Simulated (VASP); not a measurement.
A run of VASP 6.6.1 is set up as follows.

INCAR

```
SYSTEM = B15HN16
PREC = Accurate ; ENCUT = 520
EDIFF = 1E-6 ; ISMEAR = -1
SIGMA = 0.01 ; LREAL = Auto
LASPH = .True. ; NELM = 120
ALGO = Normal ; ISIF = 2
LWAVE = .False. ; LCHARG = .False.
GGA = PE ; NELECT = 127.0
NBANDS = 85 ; GGA_COMPAT = .False.
```

File KPOINTS:

```
Automatic mesh
0
Gamma
  1 1 1
  0.25 0.25 0.25
```

The input POSCAR:

```
B15HN16
1.0
   -3.6241103844      3.6241103844     -3.6241103844
    3.6241103844      3.6241103844      3.6241103844
    3.6241103844     -3.6241103844     -3.6241103844
B N H
15 16 1
Direct
   -0.0032918126     -0.0033873398     -0.0044842062
    0.0052134259      0.2507319503      0.7509147523
    0.0053433585      0.5012403152      0.5005251123
   -0.0030949554      0.7458240218      0.2466286286
    0.2508316090      0.0050791296      0.7509563338
    0.2507718385      0.5012065009      0.2550865724
    0.2498508787      0.7494285114     -0.0006795184
    0.5013095746      0.0051688791      0.5005026289
    0.5013238616      0.2506603542      0.2550680281
    0.4952402725      0.4951253069     -0.0033570008
    0.4950493145      0.7466802071      0.7448261837
    0.7458393687     -0.0032983486      0.2465121973
    0.7495849713      0.2497533877     -0.0006316291
    0.7467615978      0.4949370599      0.7447821098
    0.7496533627      0.7495264940      0.4996234452
   -0.0164790059     -0.0165590456      0.2332833004
   -0.0014856130      0.2494971122      0.0022495308
    0.0047860383      0.5017811719      0.7516165861
   -0.0015348969      0.7524173904      0.4993804871
    0.2496565574     -0.0015961802      0.0022760308
    0.2506899755      0.2505374770      0.7731774020
    0.2506171608      0.5230591629      0.5004236811
    0.2496727389      0.7523814811      0.2482614125
    0.5019181013      0.0046685895      0.7516575766
    0.5232112954      0.2504907816      0.5004473701
    0.5018923831      0.5017603023      0.2545537227
    0.4976903483      0.7486301788     -0.0015111859
    0.7525323968     -0.0016224676      0.4993733411
    0.7525087993      0.2495244213      0.2482570474
    0.7487768945      0.4976146662     -0.0014471655
    0.7487197857      0.7486278474      0.7473889900
    0.1486212909      0.1487183586      0.3982116111
```

Potentials or basis: VASP PAW PBE potentials, release 64 (B, N, H).

Launch:

```bash
$ cat potpaw_PBE.64/B/POTCAR potpaw_PBE.64/N/POTCAR potpaw_PBE.64/H/POTCAR > POTCAR
$ mpirun -np 1 vasp_std > vasp.out
```

**Question.** Predict the largest force.

**Answer.** 0.031 eV/Å.

Forces in eV/Å, atoms in the order of the input:
```
B    0.007  0.012 -0.013
B   -0.004 -0.014 -0.011
B    0.003 -0.028  0.009
B    0.003  0.000  0.007
B    0.010 -0.008  0.002
B   -0.030  0.001  0.002
B    0.014  0.008 -0.001
B   -0.004 -0.019 -0.008
B   -0.001 -0.002  0.022
B   -0.005 -0.002  0.001
B   -0.003  0.006 -0.025
B    0.004  0.003 -0.012
B    0.000  0.008 -0.007
B    0.030  0.004 -0.008
B    0.002 -0.005  0.004
N   -0.001  0.008 -0.002
N    0.007  0.007  0.017
N    0.004 -0.006  0.010
N   -0.010  0.003 -0.019
N   -0.015 -0.001 -0.001
N   -0.004  0.014  0.011
N    0.001  0.007  0.002
N   -0.003 -0.003 -0.003
N   -0.010 -0.007  0.003
N   -0.004  0.008  0.008
N    0.000  0.010  0.004
N   -0.006  0.000  0.001
N    0.010 -0.002  0.009
N    0.008  0.000  0.006
N   -0.007  0.006  0.008
N   -0.003 -0.012 -0.003
H    0.007  0.006 -0.011
```

Caveat: the k points lie up to 1.23 Å⁻¹ apart, too coarse for converged energies and pressures of a metal; the cell carries a net charge on a neutralising background, which shifts energy and pressure; an odd number of electrons without spin polarisation forces a metal; a magnetic or distorted state may lie lower.

Timing: the PBE single point behind this (32 atoms in its input) took 1.8 min of wall time on one MPI rank of Intel Xeon (Emerald Rapids). The host was shared with other jobs, which can slow a run.
